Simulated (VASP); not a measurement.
## Ge: single point with r2SCAN

Crystal: Ge.

```
Ge
1.0
     3.02547    0.00000    0.00000
    -1.51273    2.62013    0.00000
     0.00000    0.00000    9.50919
Ge
4
Direct
  0.00000 0.00000 0.00000
  0.00000 0.00000 0.50000
  0.33333 0.66667 0.25000
  0.66667 0.33333 0.75000
```

This isn't the form of Ge at room conditions, which is diamond.

- Program: VASP 6.6.1
- Task: single point
- Functional: r2SCAN
- Potentials or basis: VASP PAW PBE potentials, release 64 (Ge_d)
- Cutoff: 520 eV
- k mesh: 13 × 13 × 4
- Occupations: fermi-dirac, width 0.1 eV
- Spin: no spin polarisation

| Quantity | Value |
| --- | --- |
| Pressure | 0.1 GPa |
| Band gap on the k mesh | zero (bands 28 and 29 overlap by 9.69 eV) |

Stress tensor (GPa, compression positive):
```
-0.65  0.00  0.00
 0.00 -0.65  0.00
 0.00  0.00  1.62
```

Levels at points of the mesh, in eV from the Fermi level:
```
           k point  band 24  band 25  band 26  band 27  band 28  band 29  band 30  band 31  band 32  band 33
(0.00, 0.00, 0.00)    -7.80    -5.79     1.92     1.93     6.61     6.61     7.51     7.51     7.73     7.73
(0.00, 0.00, 0.50)   -10.04    -2.70    -2.70     6.88     6.88     6.88     6.88     7.01     7.01     8.49
```

Run time: 4.4 min on 1 thread of Intel(R) Xeon(R) 6975P-C (Granite Rapids) (shared host), peak memory 0.27 GiB.

Caveat: the PAW data sets were made with another functional, which shifts forces and pressure a little.
